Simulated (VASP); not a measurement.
# Al3B2As (Cmmm) in VASP: a series of runs

The runs below take Al3B2As through single point, relaxation of cell and atoms, with PBE.

All numbers are computed with VASP 6.6.1; they aren't measurements. Logs are shortened: lines on timing, memory, paths and dates and some standing lists are left out, and cuts for length are marked.

### 1 The cell of the first run

Symmetry: Cmmm, No. 65, orthorhombic system. Conventional cell: a = 3.592 Å, b = 12.678 Å, c = 3.754 Å, α = 90.00°, β = 90.00°, γ = 90.00°. Within 3.1 Å of Al (site symmetry m2m) lie 4 B at 2.32 Å and 4 Al at 2.73 to 2.85 Å and 2 As at 2.79 Å. Al (site symmetry mmm) has 4 As at 2.60 Å and 4 Al at 2.85 Å and 4 B at 3.29 Å within 3.4 Å. Within 2.4 Å of B (site symmetry 2/m) lie 2 B at 1.80 Å and 4 Al at 2.32 Å. Within 3.4 Å of As (site symmetry mmm) lie 8 Al at 2.60 to 2.79 Å.

The cell was generated, and may not be a known phase.

### 2 Single point, PBE

Input file INCAR:

```
PREC = Accurate
ENCUT = 520
EDIFF = 1E-7
ISMEAR = 0
SIGMA = 0.1
LREAL = False
LASPH = True
NELM = 60
ALGO = Normal
ISIF = 2
LWAVE = False
LCHARG = False
GGA = PE
NBANDS = 19
```

Input file KPOINTS:

```
Automatic mesh
0
Gamma
  4 4 4
```

Input file POSCAR:

```
Al3B2As
1.0
    1.7958851554     -6.3391913094      0.0000000000
    1.7958851554      6.3391913094      0.0000000000
    0.0000000000      0.0000000000      3.7538738156
Al B As
3 2 1
Direct
    0.1688198655      0.8311801345      0.0000000000
    0.8311801345      0.1688198655      0.0000000000
    0.0000000000      0.0000000000      0.5000000000
    0.0000000000      0.5000000000      0.5000000000
    0.5000000000      0.0000000000      0.5000000000
    0.5000000000      0.5000000000      0.0000000000
```

Potentials or basis: VASP PAW PBE potentials, release 64 (Al, B, As).

Run with:

```console
cat potpaw_PBE.64/Al/POTCAR potpaw_PBE.64/B/POTCAR potpaw_PBE.64/As/POTCAR > POTCAR
mpirun -np 1 vasp_std > vasp.out
```

OUTCAR:

```text
PREC = Accurate
   ENCUT = 520
   EDIFF = 1E-7
   ISMEAR = 0
   LREAL = False
   LASPH = True
   NELM = 60
   ISIF = 2
   GGA = PE

 ion  position               nearest neighbor table
   1  0.169  0.831  0.000-   4 2.32   5 2.32   4 2.32   5 2.32   2 2.73   2 2.73   6 2.79   6 2.79
                             3 2.85   3 2.85
   2  0.831  0.169  0.000-   4 2.32   5 2.32   4 2.32   5 2.32   1 2.73   1 2.73   6 2.79   6 2.79
                             3 2.85   3 2.85
   3  0.000  0.000  0.500-   6 2.60   6 2.60   6 2.60   6 2.60   2 2.85   2 2.85   1 2.85   1 2.85

   4  0.000  0.500  0.500-   5 1.80   5 1.80   1 2.32   1 2.32   2 2.32   2 2.32
   5  0.500  0.000  0.500-   4 1.80   4 1.80   1 2.32   1 2.32   2 2.32   2 2.32
   6  0.500  0.500  0.000-   3 2.60   3 2.60   3 2.60   3 2.60   1 2.79   2 2.79   1 2.79   2 2.79

  LATTYP: Found a base centered orthorhombic cell.
 ALAT       =     3.5917703108
 B/A-ratio  =     3.5298422565
 C/A-ratio  =     1.0451319240

  Lattice vectors:

 A1 = (   1.7958851554,  -6.3391913094,   0.0000000000)
 A2 = (   1.7958851554,   6.3391913094,   0.0000000000)
 A3 = (   0.0000000000,   0.0000000000,   3.7538738156)

Analysis of symmetry for initial positions (statically):
=====================================================================
 Subroutine PRICEL returns:
 Original cell was already a primitive cell.

 Routine SETGRP: Setting up the symmetry group for a
 base centered orthorhombic supercell.

 Subroutine GETGRP returns: Found  8 space group operations
 (whereof  8 operations were pure point group operations)
 out of a pool of  8 trial point group operations.

The static configuration has the point symmetry D_2h.

Analysis of symmetry for dynamics (positions and initial velocities):
=====================================================================
 Subroutine PRICEL returns:
 Original cell was already a primitive cell.

 Routine SETGRP: Setting up the symmetry group for a
 base centered orthorhombic supercell.

 Subroutine GETGRP returns: Found  8 space group operations
 (whereof  8 operations were pure point group operations)
 out of a pool of  8 trial point group operations.

The dynamic configuration has the point symmetry D_2h.

 Subroutine INISYM returns: Found  8 space group operations
 (whereof  8 operations are pure point group operations),
 and found     1 'primitive' translations

----------------------------------------------------------------------------------------

                                     Primitive cell

  volume of cell :      85.4716

  direct lattice vectors                    reciprocal lattice vectors
     1.795885155 -6.339191309  0.000000000     0.278414240 -0.078874414  0.000000000
     1.795885155  6.339191309  0.000000000     0.278414240  0.078874414  0.000000000
     0.000000000  0.000000000  3.753873816     0.000000000  0.000000000  0.266391480

  length of vectors
     6.588668299  6.588668299  3.753873816     0.289371149  0.289371149  0.266391480

  position of ions in fractional coordinates (direct lattice)
     0.168819865  0.831180135  0.000000000
     0.831180135  0.168819865  0.000000000
     0.000000000  0.000000000  0.500000000
     0.000000000  0.500000000  0.500000000
     0.500000000  0.000000000  0.500000000
     0.500000000  0.500000000  0.000000000

  ion indices of the primitive-cell ions
   primitive index   ion index
                 1           1
                 2           2
                 3           3
                 4           4
                 5           5
                 6           6

----------------------------------------------------------------------------------------

 KPOINTS: Automatic mesh

Automatic generation of k-mesh.
 Grid dimensions read from file:
 generate k-points for:    4    4    4

 Generating k-lattice:

  Cartesian coordinates                     Fractional coordinates (reciprocal lattice)
     0.069603560 -0.019718604  0.000000000     0.250000000  0.000000000  0.000000000
     0.069603560  0.019718604  0.000000000     0.000000000  0.250000000  0.000000000
     0.000000000  0.000000000  0.066597870     0.000000000  0.000000000  0.250000000

  Length of vectors
     0.072342787  0.072342787  0.066597870

  Shift w.r.t. Gamma in fractional coordinates (k-lattice)
     0.000000000  0.000000000  0.000000000

 Subroutine IBZKPT returns following result:
 ===========================================

 Found     21 irreducible k-points:

 Following reciprocal coordinates:
            Coordinates               Weight
  0.000000  0.000000  0.000000      1.000000
  0.250000  0.000000  0.000000      4.000000
  0.500000  0.000000  0.000000      2.000000
  0.250000  0.250000  0.000000      2.000000
  0.500000  0.250000  0.000000      4.000000
 -0.250000  0.250000  0.000000      2.000000
[... 13 lines left out ...]
 -0.250000  0.250000  0.500000      2.000000
  0.500000  0.500000  0.500000      1.000000
   k-points           NKPTS =     21   k-points in BZ     NKDIM =     21   number of bands    NBANDS=     19
   number of dos      NEDOS =    301   number of ions     NIONS =      6
   total plane-waves  NPLWV =  70000
   dimension x,y,z NGX =    50 NGY =   50 NGZ =   28
   dimension x,y,z NGXF=   100 NGYF=  100 NGZF=   56
   ions per type =               3   2   1
   NGX,Y,Z   is equivalent  to a cutoff of  12.62, 12.62, 12.40 a.u.
   NGXF,Y,Z  is equivalent  to a cutoff of  25.23, 25.23, 24.80 a.u.
 SYSTEM =  unknown system
   PREC   = accura    normal or accurate (medium, high low for compatibility)
   ISTART =      0    job   : 0-new  1-cont  2-samecut
   ICHARG =      2    charge: 1-file 2-atom 10-const
   ISPIN  =      1    spin polarized calculation?
   LNONCOLLINEAR =      F non collinear calculations
   LSORBIT =      F    spin-orbit coupling
   LASPH  =      T    aspherical Exc in radial PAW
   ENCUT  =  520.0 eV  38.22 Ry    6.18 a.u.  12.25 12.25  6.98*2*pi/ulx,y,z
   NELM   =     60;   NELMIN=  2; NELMDL= -5     # of ELM steps
   EDIFF  = 0.1E-06   stopping-criterion for ELM
   LREAL  =      F    real-space projection
   EDIFFG = 0.1E-05   stopping-criterion for IOM
   NSW    =      0    number of steps for IOM
   IBRION =     -1    ionic relax: 0-MD 1-quasi-New 2-CG
   NFREE  =      0    steps in history (QN), initial steepest desc. (CG)
   ISIF   =      2    stress and relaxation
   ISYM   =      2    0-nonsym 1-usesym 2-fastsym
   POTIM  = 0.5000    time-step for ionic-motion
   TEBEG  =    0.0;   TEEND  =   0.0 temperature during run
   PSTRESS=    0.0 pullay stress
   NELECT =      20.0000    total number of electrons
   NUPDOWN=      -1.0000    fix difference up-down
   EMIN   =  10.00;   EMAX   =-10.00  energy-range for DOS
   EFERMI =   0.00;   METHOD = LEGACY
   ISMEAR =     0;   SIGMA  =   0.10  broadening in eV -4-tet -1-fermi 0-gaus
   EFERMI_NEDOS =   21; number of points for ismear=-14 and -15
   IALGO  =     38    algorithm
   IMIX   =      4    mixing-type and parameters
     AMIX     =   0.40;   BMIX     =  1.00
     AMIX_MAG =   1.60;   BMIX_MAG =  1.00
  volume/ion in A,a.u.               =      14.25        96.13
  Fermi-wavevector in a.u.,A,eV,Ry     =   1.008813  1.906381 13.846707  1.017704
  Thomas-Fermi vector in A             =   2.141703
   LORBIT       =      0    0 simple, 1 ext, 2 COOP (PROOUT), +10 PAW based schemes
   GGA     = PE    functional components
   LHFCALC =     F    Hartree Fock is set to
   AEXX    =    0.0000 exact exchange contribution
   IVDW    =     0    specifies the selected vdW correction
   LEPSILON=     F    determine dielectric tensor
   LRPA    =     F    only Hartree local field effects (RPA)
 non-spin polarized calculation
 Gauss-broadening in eV      SIGMA  =   0.10
  energy-cutoff  :      520.00
  volume of cell :       85.47
 maximum number of plane-waves:      2330
 NGX is ok and might be reduce to    50

 number of electron      20.0000001 magnetization

 Free energy of the ion-electron system (eV)
  ---------------------------------------------------
  ext. energy  EPLUGINS =         0.00000000
  ---------------------------------------------------
  free energy    TOTEN  =       -27.28756394 eV

  energy without entropy =      -27.27778015  energy(sigma->0) =      -27.28267204

 E-fermi :   7.1457     XC(G=0): -10.4213

 val. band max:        7.1152771205   @ k =   0.5000   0.5000   0.2500
 cond. band min:       7.2470397608   @ k =   0.5000   0.0000   0.2500
 fundamental gap:      0.1317626402
 Fermi energy:         7.1457287888

 k-point     1 :       0.0000    0.0000    0.0000
  band No.  band energies     occupation
      1      -6.4235      2.00000
      2      -4.2644      2.00000
      3      -0.5263      2.00000
      4       2.4168      2.00000
      5       2.7984      2.00000
      6       4.7551      2.00000
[... 11 lines left out ...]
     18      13.0236      0.00000
     19      13.7050      0.00000

 k-point     2 :       0.2500    0.0000    0.0000
  band No.  band energies     occupation
      1      -5.7681      2.00000
      2      -3.8486      2.00000
      3      -0.3623      2.00000
      4       0.8146      2.00000
      5       1.0632      2.00000
      6       3.4783      2.00000
[... 11 lines left out ...]
     18      12.8428      0.00000
     19      13.0799      0.00000

 k-point     3 :       0.5000    0.0000    0.0000
  band No.  band energies     occupation
      1      -4.5194      2.00000
      2      -2.9625      2.00000
      3      -2.5436      2.00000
      4      -0.9725      2.00000
      5       3.0830      2.00000
      6       3.2084      2.00000
[... 11 lines left out ...]
     18      12.6258      0.00000
     19      12.8920      0.00000

 k-point     4 :       0.2500    0.2500    0.0000
  band No.  band energies     occupation
      1      -4.5213      2.00000
      2      -2.8510      2.00000
      3      -2.6940      2.00000
      4      -0.8877      2.00000
      5       2.3946      2.00000
      6       4.5392      2.00000
[... 11 lines left out ...]
     18      12.7671      0.00000
     19      14.0568      0.00000

 k-point     5 :       0.5000    0.2500    0.0000
  band No.  band energies     occupation
      1      -5.5655      2.00000
      2      -4.3138      2.00000
      3      -0.4681      2.00000
      4       1.4086      2.00000
      5       2.0640      2.00000
      6       3.6151      2.00000
[... 11 lines left out ...]
     18      12.7876      0.00000
     19      13.1263      0.00000
[... 268 lines left out ...]
      2      -1.4669      2.00000
      3      -1.3901      2.00000
      4      -0.2121      2.00000
      5       0.9592      2.00000
      6       1.8190      2.00000
[... 11 lines left out ...]
     18      14.1807      0.00000
     19      15.7913      0.00000

 k-point    19 :       0.5000    0.2500    0.5000
  band No.  band energies     occupation
      1      -4.5104      2.00000
      2      -2.9182      2.00000
      3      -1.0351      2.00000
      4      -0.1269      2.00000
      5       0.9587      2.00000
      6       2.0564      2.00000
[... 11 lines left out ...]
     18      14.9938      0.00000
     19      15.4425      0.00000

 k-point    20 :      -0.2500    0.2500    0.5000
  band No.  band energies     occupation
      1      -5.0881      2.00000
      2      -3.4897      2.00000
      3      -1.5041      2.00000
      4      -0.5228      2.00000
      5       2.2061      2.00000
      6       2.5114      2.00000
[... 11 lines left out ...]
     18      13.2031      0.00000
     19      13.5793      0.00000

 k-point    21 :       0.5000    0.5000    0.5000
  band No.  band energies     occupation
      1      -5.0356      2.00000
      2      -3.4219      2.00000
      3      -1.8079      2.00000
      4      -0.8570      2.00000
      5       2.4772      2.00000
      6       3.6293      2.00000
[... 11 lines left out ...]
     18      12.4681      0.00000
     19      12.6010      0.00000

------------------------ aborting loop because EDIFF is reached ----------------------------------------

  FORCE on cell =-STRESS in cart. coord.  units (eV):
  Direction    XX          YY          ZZ          XY          YZ          ZX
  --------------------------------------------------------------------------------------
  -------------------------------------------------------------------------------------
  Total        0.0640030      0.0824280     -0.0082294      0.0000000      0.0000000      0.0000000
  in kB        1.1997441      1.5451241     -0.1542610      0.0000000      0.0000000      0.0000000
  external PRESSURE =       0.8635357 kB  Pullay stress =       0.0000000 kB

 VOLUME and BASIS-vectors are now :
 -----------------------------------------------------------------------------
  energy-cutoff  :      520.00
  volume of cell :       85.47
      direct lattice vectors                 reciprocal lattice vectors
     1.795885155 -6.339191309  0.000000000     0.278414240 -0.078874414  0.000000000
     1.795885155  6.339191309  0.000000000     0.278414240  0.078874414  0.000000000
     0.000000000  0.000000000  3.753873816     0.000000000  0.000000000  0.266391480

 POSITION                                       TOTAL-FORCE (eV/Angst)
 -----------------------------------------------------------------------------------
      1.79589      4.19883      0.00000         0.000000      0.001549     -0.000000
      1.79589     -4.19883      0.00000         0.000000     -0.001549      0.000000
      0.00000      0.00000      1.87694        -0.000000     -0.000000     -0.000000
      0.89794      3.16960      1.87694         0.000000     -0.000000     -0.000000
      0.89794     -3.16960      1.87694         0.000000     -0.000000     -0.000000
      1.79589      0.00000      0.00000         0.000000      0.000000     -0.000000
 -----------------------------------------------------------------------------------
    total drift:                                0.000000      0.000000     -0.000000

  FREE ENERGIE OF THE ION-ELECTRON SYSTEM (eV)
  ---------------------------------------------------
  free  energy   TOTEN  =       -27.2875639422 eV

  energy  without entropy=      -27.2777801474  energy(sigma->0) =      -27.28267204
```

It took 38 s on 1 thread of Intel Xeon 6975P-C (Granite Rapids), shared host; peak memory 0.25 GiB.

Results:

| Property | Result |
| --- | --- |
| Free energy | -27.2876 eV |
| Pressure | 0.1 GPa |
| Band gap on the k mesh | zero (bands 10 and 11 overlap by 2.24 eV) |

Caveat: the k points lie up to 0.45 Å⁻¹ apart, too coarse for converged energies and pressures of a metal.

(Part 1 of 2 ends here.)

The gap in the log of VASP goes by the Fermi energy; the results here count the filled bands.